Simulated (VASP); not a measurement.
Here is a VASP 6.6.1 calculation.

The input INCAR:

```
SYSTEM = Au
PREC = Accurate
ENCUT = 500
EDIFF = 1E-6
ISMEAR = 0
SIGMA = 0.1
LREAL = .False.
LASPH = .True.
NELM = 120
ALGO = Normal
ISIF = 2
LWAVE = .False.
LCHARG = .False.
GGA = PE
NBANDS = 12
GGA_COMPAT = .False.
```

The input KPOINTS:

```
regular mesh
0
Gamma
  20 20 20
  0 0 0
```

File POSCAR:

```
Au
1.0
    1.6509833324      1.6509833324      1.6509833324
   -1.6509833324      1.6509833324      1.6509833324
   -1.6509833324     -1.6509833324      1.6509833324
Au
1
Direct
    0.0000000000      0.0000000000      0.0000000000
```

Potentials or basis: VASP PAW PBE potentials, release 64 (Au).

Command:

```bash
$ cat potpaw_PBE.64/Au/POTCAR > POTCAR
$ mpirun -np 1 vasp_std > vasp.out
```

Problem. What does it give for the band gap on the k mesh?

Solution. Zero (an odd number of electrons rules out a gap without spin polarisation).

Problem. Predict the pressure.

Solution. -0.2 GPa.

Caveat: spin-orbit coupling is left out, which moves the levels of the heavy elements.

Timing: the PBE single point behind this took 22 s of wall time on one MPI rank of Intel Xeon 8481C. The host was shared, so the time is rough.
